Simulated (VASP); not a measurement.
# MnO2 (Pmmn) in VASP: further runs

The runs below take MnO2 through single point, with PBE.

Everything below comes from runs of VASP 6.6.1. Logs are shortened: lines on timing, memory, paths and dates and some standing lists are left out, and cuts for length are marked.

**1. The cell of the first run**

Symmetry: Pmmn, No. 59, orthorhombic system. Conventional cell: a = 2.904 Å, b = 3.845 Å, c = 6.164 Å, α = 90.00°, β = 90.00°, γ = 90.00°. Within 2.4 Å of Mn (site symmetry mm2) lie 6 O at 1.83 to 2.05 Å. O (site symmetry mm2) has 4 Mn at 1.98 to 2.05 Å and 5 O at 2.56 to 2.59 Å within 2.6 Å. Within 2.4 Å of O (site symmetry mm2) lie 2 Mn at 1.83 Å.

**2. Single point, PBE**

INCAR reads:

```
SYSTEM = MnO2
PREC = Accurate
ENCUT = 520
EDIFF = 1E-6
ISMEAR = 0
SIGMA = 0.1
LREAL = .FALSE.
LASPH = .TRUE.
NELM = 80
ALGO = Normal
ISIF = 2
LWAVE = .FALSE.
LCHARG = .FALSE.
GGA = PE
NBANDS = 34
```

KPOINTS reads:

```
regular mesh
0
G
  12 10 6
  0 0 0
```

POSCAR reads:

```
MnO2
1.0
    2.9041580000      0.0000000000      0.0000000000
    0.0000000000      3.8448100000      0.0000000000
    0.0000000000      0.0000000000      6.1642640000
Mn O
2 4
Direct
    0.0000000000      0.0000000000      0.6566985000
    0.5000000000      0.5000000000      0.3433015000
    0.0000000000      0.5000000000      0.5782005000
    0.5000000000      0.0000000000      0.4217995000
    0.0000000000      0.5000000000      0.1624325000
    0.5000000000      0.0000000000      0.8375675000
```

Potentials or basis: VASP PAW PBE potentials, release 64 (Mn_pv, O).

The run is started by

```bash
$ cat potpaw_PBE.64/Mn_pv/POTCAR potpaw_PBE.64/O/POTCAR > POTCAR
$ mpirun -np 1 vasp_std > vasp.out
```

OUTCAR:

```text
SYSTEM = MnO2
   PREC = Accurate
   ENCUT = 520
   EDIFF = 1E-6
   ISMEAR = 0
   LREAL = .FALSE.
   LASPH = .TRUE.
   NELM = 80
   ISIF = 2
   GGA = PE

 ion  position               nearest neighbor table
   1  0.000  0.000  0.657-   6 1.83   6 1.83   3 1.98   3 1.98   4 2.05   4 2.05   2 3.09   2 3.09
                             2 3.09   2 3.09
   2  0.500  0.500  0.343-   5 1.83   5 1.83   4 1.98   4 1.98   3 2.05   3 2.05   1 3.09   1 3.09
                             1 3.09   1 3.09
   3  0.000  0.500  0.578-   1 1.98   1 1.98   2 2.05   2 2.05
   4  0.500  0.000  0.422-   2 1.98   2 1.98   1 2.05   1 2.05
   5  0.000  0.500  0.162-   2 1.83   2 1.83
   6  0.500  0.000  0.838-   1 1.83   1 1.83

  LATTYP: Found a simple orthorhombic cell.
 ALAT       =     2.9041580000
 B/A-ratio  =     1.3238983554
 C/A-ratio  =     2.1225649569

  Lattice vectors:

 A1 = (   2.9041580000,   0.0000000000,   0.0000000000)
 A2 = (   0.0000000000,   3.8448100000,   0.0000000000)
 A3 = (   0.0000000000,   0.0000000000,   6.1642640000)

Analysis of symmetry for initial positions (statically):
=====================================================================
 Subroutine PRICEL returns:
 Original cell was already a primitive cell.

 Routine SETGRP: Setting up the symmetry group for a
 simple orthorhombic supercell.

 Subroutine GETGRP returns: Found  8 space group operations
 (whereof  4 operations were pure point group operations)
 out of a pool of  8 trial point group operations.

The static configuration has the point symmetry C_2v.
 The point group associated with its full space group is D_2h.

Analysis of symmetry for dynamics (positions and initial velocities):
=====================================================================
 Subroutine PRICEL returns:
 Original cell was already a primitive cell.

 Routine SETGRP: Setting up the symmetry group for a
 simple orthorhombic supercell.

 Subroutine GETGRP returns: Found  8 space group operations
 (whereof  4 operations were pure point group operations)
 out of a pool of  8 trial point group operations.

The dynamic configuration has the point symmetry C_2v.
 The point group associated with its full space group is D_2h.

 Subroutine INISYM returns: Found  8 space group operations
 (whereof  4 operations are pure point group operations),
 and found     1 'primitive' translations

----------------------------------------------------------------------------------------

                                     Primitive cell

  volume of cell :      68.8298

  direct lattice vectors                    reciprocal lattice vectors
     2.904158000  0.000000000  0.000000000     0.344333883  0.000000000  0.000000000
     0.000000000  3.844810000  0.000000000     0.000000000  0.260090876  0.000000000
     0.000000000  0.000000000  6.164264000     0.000000000  0.000000000  0.162225369

  length of vectors
     2.904158000  3.844810000  6.164264000     0.344333883  0.260090876  0.162225369

  position of ions in fractional coordinates (direct lattice)
     0.000000000  0.000000000  0.656698500
     0.500000000  0.500000000  0.343301500
     0.000000000  0.500000000  0.578200500
     0.500000000  0.000000000  0.421799500
     0.000000000  0.500000000  0.162432500
     0.500000000  0.000000000  0.837567500

  ion indices of the primitive-cell ions
   primitive index   ion index
                 1           1
                 2           2
                 3           3
                 4           4
                 5           5
                 6           6

----------------------------------------------------------------------------------------

 KPOINTS: regular mesh

Automatic generation of k-mesh.
 Grid dimensions read from file:
 generate k-points for:   12   10    6

 Generating k-lattice:

  Cartesian coordinates                     Fractional coordinates (reciprocal lattice)
     0.028694490  0.000000000  0.000000000     0.083333333  0.000000000  0.000000000
     0.000000000  0.026009088  0.000000000     0.000000000  0.100000000  0.000000000
     0.000000000  0.000000000  0.027037561     0.000000000  0.000000000  0.166666667

  Length of vectors
     0.028694490  0.026009088  0.027037561

  Shift w.r.t. Gamma in fractional coordinates (k-lattice)
     0.000000000  0.000000000  0.000000000

 Subroutine IBZKPT returns following result:
 ===========================================

 Found    168 irreducible k-points:

 Following reciprocal coordinates:
            Coordinates               Weight
  0.000000  0.000000  0.000000      1.000000
  0.083333  0.000000  0.000000      2.000000
  0.166667  0.000000  0.000000      2.000000
  0.250000  0.000000  0.000000      2.000000
  0.333333  0.000000  0.000000      2.000000
  0.416667  0.000000  0.000000      2.000000
[... 16 lines left out ...]
  0.083333  0.300000  0.000000      4.000000
  0.166667  0.300000  0.000000      4.000000
 [... further k-points ...]
[... 30 lines left out ...]
   NUPDOWN=      -1.0000    fix difference up-down
   EMIN   =  10.00;   EMAX   =-10.00  energy-range for DOS
   EFERMI =   0.00;   METHOD = LEGACY
   ISMEAR =     0;   SIGMA  =   0.10  broadening in eV -4-tet -1-fermi 0-gaus
   EFERMI_NEDOS =   21; number of points for ismear=-14 and -15
   IALGO  =     38    algorithm
   IMIX   =      4    mixing-type and parameters
     AMIX     =   0.40;   BMIX     =  1.00
     AMIX_MAG =   1.60;   BMIX_MAG =  1.00
  volume/ion in A,a.u.               =      11.47        77.41
  Fermi-wavevector in a.u.,A,eV,Ry     =   1.471655  2.781025 29.467074  2.165769
  Thomas-Fermi vector in A             =   2.586765
   LORBIT       =      0    0 simple, 1 ext, 2 COOP (PROOUT), +10 PAW based schemes
   GGA     = PE    functional components
   LHFCALC =     F    Hartree Fock is set to
   AEXX    =    0.0000 exact exchange contribution
   IVDW    =     0    specifies the selected vdW correction
   LEPSILON=     F    determine dielectric tensor
   LRPA    =     F    only Hartree local field effects (RPA)
 non-spin polarized calculation
 Gauss-broadening in eV      SIGMA  =   0.10
  energy-cutoff  :      520.00
  volume of cell :       68.83
 maximum number of plane-waves:      1888
 NGX is ok and might be reduce to    24

 number of electron      49.9999973 magnetization

 Free energy of the ion-electron system (eV)
  ---------------------------------------------------
  ext. energy  EPLUGINS =         0.00000000
  ---------------------------------------------------
  free energy    TOTEN  =       -45.30812437 eV

  energy without entropy =      -45.25598088  energy(sigma->0) =      -45.28205263

 E-fermi :   3.2438     XC(G=0): -10.5799

 val. band max:        3.2431775542   @ k =   0.3333   0.3000   0.1667
 cond. band min:       3.2459066753   @ k =   0.0833   0.1000   0.5000
 fundamental gap:      0.0027291211
 Fermi energy:         3.2438387890

 k-point     1 :       0.0000    0.0000    0.0000
  band No.  band energies     occupation
      1     -45.6106      2.00000
      2     -45.5969      2.00000
      3     -45.5688      2.00000
      4     -45.5349      2.00000
      5     -45.5244      2.00000
      6     -45.4945      2.00000
[... 26 lines left out ...]
     33       9.3926      0.00000
     34      12.9177      0.00000

 k-point     2 :       0.0833    0.0000    0.0000
  band No.  band energies     occupation
      1     -45.6178      2.00000
      2     -45.6043      2.00000
      3     -45.5670      2.00000
      4     -45.5340      2.00000
      5     -45.5234      2.00000
      6     -45.4945      2.00000
[... 26 lines left out ...]
     33       9.6173      0.00000
     34      13.0655      0.00000

 k-point     3 :       0.1667    0.0000    0.0000
  band No.  band energies     occupation
      1     -45.6371      2.00000
      2     -45.6244      2.00000
      3     -45.5622      2.00000
      4     -45.5319      2.00000
      5     -45.5205      2.00000
      6     -45.4946      2.00000
[... 26 lines left out ...]
     33      10.2218      0.00000
     34      13.4341      0.00000
[... 704 lines left out ...]
 k-point    23 :       0.0833    0.3000    0.0000
  band No.  band energies     occupation
      1     -45.6149      2.00000
      2     -45.6069      2.00000
      3     -45.5651      2.00000
      4     -45.5506      2.00000
      5     -45.5113      2.00000
      6     -45.4992      2.00000
[... 26 lines left out ...]
     33      10.9538      0.00000
     34      13.6511      0.00000

 k-point    24 :       0.1667    0.3000    0.0000
  band No.  band energies     occupation
      1     -45.6343      2.00000
      2     -45.6269      2.00000
      3     -45.5604      2.00000
      4     -45.5469      2.00000
      5     -45.5100      2.00000
      6     -45.4990      2.00000
[... 26 lines left out ...]
     33      11.3377      0.00000
     34      13.9801      0.00000

 [... further k-points ...]
[... 5 lines left out ...]
  --------------------------------------------------------------------------------------
  -------------------------------------------------------------------------------------
  Total       -8.3442699     -4.6449544     -6.8824610      0.0000000      0.0000000      0.0000000
  in kB     -194.2328007   -108.1224018   -160.2057092      0.0000000      0.0000000      0.0000000
  external PRESSURE =    -154.1869706 kB  Pullay stress =       0.0000000 kB

 VOLUME and BASIS-vectors are now :
 -----------------------------------------------------------------------------
  energy-cutoff  :      520.00
  volume of cell :       68.83
      direct lattice vectors                 reciprocal lattice vectors
     2.904158000  0.000000000  0.000000000     0.344333883  0.000000000  0.000000000
     0.000000000  3.844810000  0.000000000     0.000000000  0.260090876  0.000000000
     0.000000000  0.000000000  6.164264000     0.000000000  0.000000000  0.162225369

 POSITION                                       TOTAL-FORCE (eV/Angst)
 -----------------------------------------------------------------------------------
      0.00000      0.00000      4.04806         0.000000      0.000000      2.326885
      1.45208      1.92240      2.11620         0.000000      0.000000     -2.326885
      0.00000      1.92240      3.56418         0.000000      0.000000     -0.275572
      1.45208      0.00000      2.60008         0.000000      0.000000      0.275572
      0.00000      1.92240      1.00128         0.000000      0.000000      2.785836
      1.45208      0.00000      5.16299         0.000000      0.000000     -2.785836
 -----------------------------------------------------------------------------------
    total drift:                                0.000000      0.000000      0.000000

  FREE ENERGIE OF THE ION-ELECTRON SYSTEM (eV)
  ---------------------------------------------------
  free  energy   TOTEN  =       -45.3081243720 eV

  energy  without entropy=      -45.2559808800  energy(sigma->0) =      -45.28205263
```

It took 2.7 min on 1 thread of Intel Xeon 6975P-C (Granite Rapids), shared host; peak memory 0.4 GiB.

What came out:

```
Free energy            : -45.3081 eV
Pressure               : -15.4 GPa
Largest force          : 2.786 eV/Å
Band gap on the k mesh : zero (bands 25 and 26 overlap by 0.40 eV)
```

Forces in eV/Å, atoms in the order of the input:
```
Mn   0.000  0.000  2.327
Mn   0.000  0.000 -2.327
O    0.000  0.000 -0.276
O    0.000  0.000  0.276
O    0.000  0.000  2.786
O    0.000  0.000 -2.786
```

Caveat: the stress differs along the axes, from -19 to -11 GPa; the run has no spin polarisation; semilocal functionals often make such compounds metallic where correlation or magnetic order opens a gap, which also shifts bond lengths; forces of over 1 eV/Å act on the atoms, so gaps and moduli don't describe the material at rest.

**3. Single point, PBE**

This run uses another cell than the first one, of 11.93 Å³/atom.

INCAR reads:

```
  PREC = Accurate
  ENCUT = 520
  EDIFF = 1E-6
  ISMEAR = 0
  SIGMA = 0.1
  LREAL = False
  LASPH = True
  NELM = 100
  ALGO = Normal
  ISIF = 2
  LWAVE = False
  LCHARG = True
  GGA = PE
  LELF = True
  LVHAR = True
  NBANDS = 34
```

KPOINTS reads:

```
Automatic mesh
0
Gamma
  12 10 6
```

POSCAR reads:

```
MnO2
1.0
    2.8653100486      0.0000000000      0.0000000000
    0.0000000000      3.6839756802      0.0000000000
    0.0000000000      0.0000000000      6.7815750819
Mn O
2 4
Direct
    0.0000000000      0.0000000000      0.6496732837
    0.5000000000      0.5000000000      0.3503267163
    0.0000000000      0.5000000000      0.5724925376
    0.5000000000      0.0000000000      0.4275074624
    0.0000000000      0.5000000000      0.2088054665
    0.5000000000      0.0000000000      0.7911945335
```

Potentials or basis: VASP PAW PBE potentials, release 64 (Mn_pv, O).

The run is started by

```bash
$ cat potpaw_PBE.64/Mn_pv/POTCAR potpaw_PBE.64/O/POTCAR > POTCAR
$ mpirun -np 1 vasp_std > vasp.out
```

Run time: 2.6 min. Hardware: 1 thread of Intel Xeon 6975P-C (Granite Rapids), shared host; peak memory 0.41 GiB.

Results (log left out):

| Item | Value |
| --- | --- |
| Free energy | -45.9268 eV |
| Pressure | 0.9 GPa |
| Largest force | 0.163 eV/Å |
| Band gap on the k mesh | zero (bands 25 and 26 overlap by 0.82 eV) |

Forces in eV/Å, atoms in the order of the input:
```
Mn   0.000  0.000 -0.113
Mn   0.000  0.000  0.113
O    0.000  0.000 -0.007
O    0.000  0.000  0.007
O    0.000  0.000 -0.163
O    0.000  0.000  0.163
```

Stress tensor (GPa, compression positive):
```
1.55 0.00 0.00
0.00 0.54 0.00
0.00 0.00 0.75
```

Levels at points of the mesh, in eV from the Fermi level:
| k point | band 23 | band 24 | band 25 | band 26 | band 27 | band 28 |
| --- | --- | --- | --- | --- | --- | --- |
| (0.00, 0.00, 0.00) | -1.16 | -0.81 | 0.11 | 0.48 | 0.96 | 1.40 |
| (0.50, 0.00, 0.00) | -0.58 | -0.58 | 0.04 | 0.04 | 0.61 | 0.61 |
| (0.00, 0.50, 0.00) | -0.03 | -0.03 | 0.09 | 0.09 | 0.28 | 0.28 |
| (0.50, 0.50, 0.00) | -0.85 | -0.85 | -0.56 | -0.56 | 0.89 | 0.89 |
| (0.00, 0.00, 0.50) | -1.16 | -0.82 | 0.09 | 0.52 | 0.95 | 1.41 |
| (0.50, 0.00, 0.50) | -0.58 | -0.58 | 0.03 | 0.03 | 0.62 | 0.62 |
| (0.00, 0.50, 0.50) | -0.03 | -0.03 | 0.06 | 0.06 | 0.33 | 0.33 |
| (0.50, 0.50, 0.50) | -0.85 | -0.85 | -0.54 | -0.54 | 0.87 | 0.87 |

Caveat: the run has no spin polarisation; semilocal functionals often make such compounds metallic where correlation or magnetic order opens a gap, which also shifts bond lengths. With open d or f shells a metallic result of PBE can be an artefact of self-interaction; +U or a hybrid may open a gap.

**4. Single point, PBE, collinear spin, ferromagnetic start**

INCAR reads:

```
PREC     = Accurate       # precision mode
ENCUT    = 520            # plane-wave cutoff, eV
EDIFF    = 1E-6           # SCF threshold, eV
ISMEAR   = 0              # smearing method
SIGMA    = 0.1            # smearing width, eV
LREAL    = F              # projectors in reciprocal space
LASPH    = T              # aspherical terms in the spheres
NELM     = 150            # most SCF steps
ALGO     = Normal         # electronic algorithm
ISIF     = 2              # what is computed and relaxed
LWAVE    = F              # write WAVECAR
LCHARG   = T              # write CHGCAR
ISPIN    = 2              # spin polarisation
MAGMOM   = 4 4 0 0 0 0    # initial moments
LORBIT   = 11             # projections on sites
LMAXMIX  = 4              # l up to which the mixer works
GGA      = PE             # functional
LELF     = T              # ELF
LVHAR    = T            
NBANDS   = 38             # bands
```

KPOINTS reads:

```
Automatic mesh
0
Gamma
  6 6 4
```

POSCAR reads:

```
MnO2
1.0
    2.9041580000      0.0000000000      0.0000000000
    0.0000000000      3.8448100000      0.0000000000
    0.0000000000      0.0000000000      6.1642640000
Mn O
2 4
Direct
    0.0000000000      0.0000000000      0.6566985000
    0.5000000000      0.5000000000      0.3433015000
    0.0000000000      0.5000000000      0.5782005000
    0.5000000000      0.0000000000      0.4217995000
    0.0000000000      0.5000000000      0.1624325000
    0.5000000000      0.0000000000      0.8375675000
```

The run is started by

```bash
$ cat potpaw_PBE.64/Mn_pv/POTCAR potpaw_PBE.64/O/POTCAR > POTCAR
$ mpirun -np 1 vasp_std > vasp.out
```

Run time: 90 s. Hardware: 1 thread of Intel Xeon 6975P-C (Granite Rapids), shared host; peak memory 0.32 GiB.

Results (log left out):

```yaml
Free_energy: -47.0020 eV
Pressure: -6.4 GPa
Largest_force: 0.670 eV/Å
Band_gap_on_the_k_mesh: zero (filled and empty bands overlap)
Net_moment: 6.00 μB per cell
Site_moments: Mn +2.79; O -0.01, +0.11 (each value once) μB
Valence_electrons_inside_the_program's_atomic_spheres: Mn 11.61; O 5.00, 4.93 (each value once)
```

Forces on the atoms (eV/Å):
```
Mn   0.000  0.000  0.324
Mn   0.000  0.000 -0.324
O    0.000  0.000 -0.049
O    0.000  0.000  0.049
O    0.000  0.000  0.670
O    0.000  0.000 -0.670
```

Stress tensor (GPa, compression positive):
```
-10.07   0.00   0.00
  0.00  -4.87   0.00
  0.00   0.00  -4.33
```

Levels at points of the mesh, in eV from the Fermi level:
Spin up:
```
           k point  band 26  band 27  band 28  band 29  band 30  band 31
(0.00, 0.00, 0.00)    -0.90    -0.14     0.13     0.61     0.70     2.23
(0.50, 0.00, 0.00)    -1.43    -0.30    -0.30    -0.02    -0.02     1.64
(0.00, 0.50, 0.00)    -0.96    -0.96    -0.96     1.83     1.83     2.45
(0.50, 0.50, 0.00)    -1.91    -0.36    -0.36     1.48     1.48     1.78
(0.00, 0.00, 0.50)    -0.84    -0.33     0.29     0.34     0.85     2.11
(0.50, 0.00, 0.50)    -1.47    -0.27    -0.27    -0.13    -0.13     1.65
(0.00, 0.50, 0.50)    -1.28    -0.54    -0.54     1.79     1.79     2.44
(0.50, 0.50, 0.50)    -1.86    -0.38    -0.38     1.38     1.38     1.75
```
Spin down:
| k point | band 19 | band 20 | band 21 | band 22 | band 23 | band 24 | band 25 | band 26 |
| --- | --- | --- | --- | --- | --- | --- | --- | --- |
| (0.00, 0.00, 0.00) | -2.46 | -2.06 | -1.96 | -1.60 | 0.54 | 1.01 | 1.17 | 1.35 |
| (0.50, 0.00, 0.00) | -2.35 | -2.35 | -2.23 | -2.23 | 1.07 | 1.07 | 1.24 | 1.24 |
| (0.00, 0.50, 0.00) | -2.66 | -2.66 | -1.77 | -1.77 | 1.12 | 1.12 | 1.35 | 1.35 |
| (0.50, 0.50, 0.00) | -2.49 | -2.49 | -1.92 | -1.92 | 0.79 | 0.79 | 1.22 | 1.22 |
| (0.00, 0.00, 0.50) | -2.70 | -2.36 | -1.95 | -1.63 | 0.54 | 1.01 | 1.22 | 1.31 |
| (0.50, 0.00, 0.50) | -2.45 | -2.45 | -2.23 | -2.23 | 1.06 | 1.06 | 1.25 | 1.25 |
| (0.00, 0.50, 0.50) | -2.72 | -2.72 | -1.29 | -1.29 | 1.11 | 1.11 | 1.34 | 1.34 |
| (0.50, 0.50, 0.50) | -2.53 | -2.53 | -1.74 | -1.74 | 0.75 | 0.75 | 1.25 | 1.25 |

Caveat: the k points lie up to 0.36 Å⁻¹ apart; semilocal functionals often make such compounds metallic where correlation or magnetic order opens a gap, which also shifts bond lengths; the run started ferromagnetic, and an antiferromagnetic order may lie lower in energy. With open d or f shells a metallic result of PBE can be an artefact of self-interaction; +U or a hybrid may open a gap.

**5. Summary**

| spin | cell | k mesh | gap on the mesh (eV) | pressure (GPa) | largest force (eV/Å) |
| --- | --- | --- | --- | --- | --- |
| off | a = 2.904, b = 3.845, c = 6.164 Å, 6 atoms, atomic positions A | 12 × 10 × 6 | none | -15.4 | 2.79 |
| off | a = 2.865, b = 3.684, c = 6.782 Å, 6 atoms, atomic positions B | 12 × 10 × 6 | none | 0.9 | 0.16 |
| collinear, ferromagnetic start | a = 2.904, b = 3.845, c = 6.164 Å, 6 atoms, atomic positions A | 6 × 6 × 4 | none | -6.4 | 0.67 |

Alike in all rows: task single point; level PBE; potentials or basis VASP PAW PBE potentials, release 64 (Mn_pv, O); cutoff (eV) 520; smearing gaussian 0.1 eV.

Caveats: some runs use coarse meshes; semilocal functionals often make such compounds metallic where correlation or magnetic order opens a gap, which also shifts bond lengths; the stress differs along the axes, from -19 to -11 GPa (at least some runs); forces of over 1 eV/Å act on the atoms, so gaps and moduli don't describe the material at rest (at least some runs); the run started ferromagnetic, and an antiferromagnetic order may lie lower in energy (at least some runs).

Total energies depend on the potentials used, so only differences within one code and one set of settings carry meaning.

The gap in the log of VASP goes by the Fermi energy; the results here count the filled bands.